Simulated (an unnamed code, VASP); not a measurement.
## Ge in VASP and in the unnamed code

```
Ge
1.0
     0.00000    2.83750    2.83750
     2.83750    0.00000    2.83750
     2.83750    2.83750    0.00000
Ge
2
Direct
  0.50000 0.50000 0.50000
  0.75000 0.75000 0.75000
```

Alike in both runs: task single point; functional r2SCAN; k mesh 10 × 10 × 10; occupations gaussian, width 0.03 eV; no spin polarisation.

|  | VASP | unnamed code |
| --- | --- | --- |
| version | VASP 6.6.1 | unnamed code |
| potentials or method | VASP PAW PBE potentials, release 64 (Ge_d) | scalar-relativistic, plane waves, PAW |
| plane-wave cutoff (eV) | 520 | 500 |
| valence electrons in the cell | 28 | 28 |

```tsv
	VASP	unnamed code	unnamed code less VASP
gap on the k mesh at the Fermi level (eV)	0.32	0.35	+0.039
least direct gap on the mesh (eV)	0.32	0.35	+0.039
pressure (GPa)	0.0	0.0	-0.05
```

VASP's potentials were made for PBE, not for r2SCAN.

Cost of the runs:

- unnamed code: 9.7 s of wall time on 1 thread of an Intel Xeon at 2.5 GHz (Skylake/Cascade Lake), started by `dft run input.yaml --threads 1 --pin off --max-ram 2560MiB --backend cpu --events-out ev --progress --plain --runs-dir out`.

Each run was timed once on a shared host, so it is rough. A time includes anything else that the run computed. The unnamed code was a development build.
